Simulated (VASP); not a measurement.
Set up this calculation in VASP 6.6.1, as the native input.

```
Task                   : single point
Functional             : r2SCAN
Potentials or basis    : VASP PAW PBE potentials, release 64 (Bi_d, Fe, O)
Cutoff                 : 660 eV
k mesh                 : 7 × 7 × 7
Occupations            : fermi-dirac, width 0.1 eV
Spin                   : no spin polarisation
Dipole correction      : no
Further INCAR settings : ALGO = Normal; EDIFF = 1e-06; NBANDS = 52
```

Crystal: FeBiO3.

```
Bi Fe O
1.0
     2.78377    1.60721    4.61797
    -2.78377    1.60721    4.61797
     0.00000   -3.21443    4.61797
Bi Fe O
2 2 6
Cartesian
  0.0000 0.0000 0.0000
  0.0000 0.0000 6.9270
  0.0000 0.0000 3.0595
  0.0000 0.0000 9.9865
  -0.3416 -1.5228 8.5819
  1.4896 0.4656 8.5819
  -1.1480 1.0572 8.5819
  1.1480 -2.1572 6.2729
  -2.4422 0.0844 6.2729
  1.2942 2.0728 6.2729
```

These files were run (other wordings do the same):

POSCAR

```
FeBiO3
1.0
    2.7837726600      1.6072083200      4.6179712000
   -2.7837726600      1.6072083200      4.6179712000
    0.0000000000     -3.2144266000      4.6179712000
Bi Fe O
2 2 6
Direct
    0.0000000000      0.0000000000      0.0000000000
    0.5000000000      0.5000000000      0.5000000000
    0.2208400000      0.2208400000      0.2208400000
    0.7208400000      0.7208400000      0.7208400000
    0.4001900000      0.5228900000      0.9352900000
    0.9352900000      0.4001900000      0.5228900000
    0.5228900000      0.9352900000      0.4001900000
    0.4352900000      0.0228900000      0.9001900000
    0.0228900000      0.9001900000      0.4352900000
    0.9001900000      0.4352900000      0.0228900000
```

INCAR.step1

```
  ALGO = Normal
  EDIFF = 1E-5
  ENCUT = 660
  GGA = PE
  GGA_COMPAT = False
  ISMEAR = -1
  LASPH = True
  LCHARG = False
  LREAL = False
  LWAVE = True
  NBANDS = 52
  NELM = 120
  PREC = Accurate
  SIGMA = 0.1
```

INCAR.step2

```
  ALGO = Normal
  EDIFF = 1E-6
  ENCUT = 660
  GGA_COMPAT = False
  ISIF = 2
  ISMEAR = -1
  ISTART = 1
  LASPH = True
  LCHARG = False
  LMIXTAU = True
  LREAL = False
  LWAVE = False
  METAGGA = R2SCAN
  NBANDS = 52
  NELM = 120
  PREC = Accurate
  SIGMA = 0.1
```

KPOINTS

```
k-points
0
Gamma
  7 7 7
```

Potentials or basis: VASP PAW PBE potentials, release 64 (Bi_d, Fe, O).

Command:

```console
$ cat potpaw_PBE.64/Bi_d/POTCAR potpaw_PBE.64/Fe/POTCAR potpaw_PBE.64/O/POTCAR > POTCAR
$ cp INCAR.step1 INCAR
$ mpirun -np 1 vasp_std > vasp.out
$ cp INCAR.step2 INCAR
$ mpirun -np 1 vasp_std > vasp.out
```

It gave:

The pressure is -12.1 GPa, the largest force is 0.732 eV/Å and the band gap on the k mesh is zero (bands 41 and 42 overlap by 0.25 eV).

Caveat: the cell stands under tension; the PAW data sets were made with another functional, which shifts forces and pressure a little; spin-orbit coupling is left out, which moves the levels of the heavy elements; the run has no spin polarisation; semilocal functionals often make such compounds metallic where correlation or magnetic order opens a gap, which also shifts bond lengths.

Run time: 14 min on 1 thread of Intel(R) Xeon(R) 6975P-C (Granite Rapids), with other jobs on the host, peak memory 0.59 GiB.
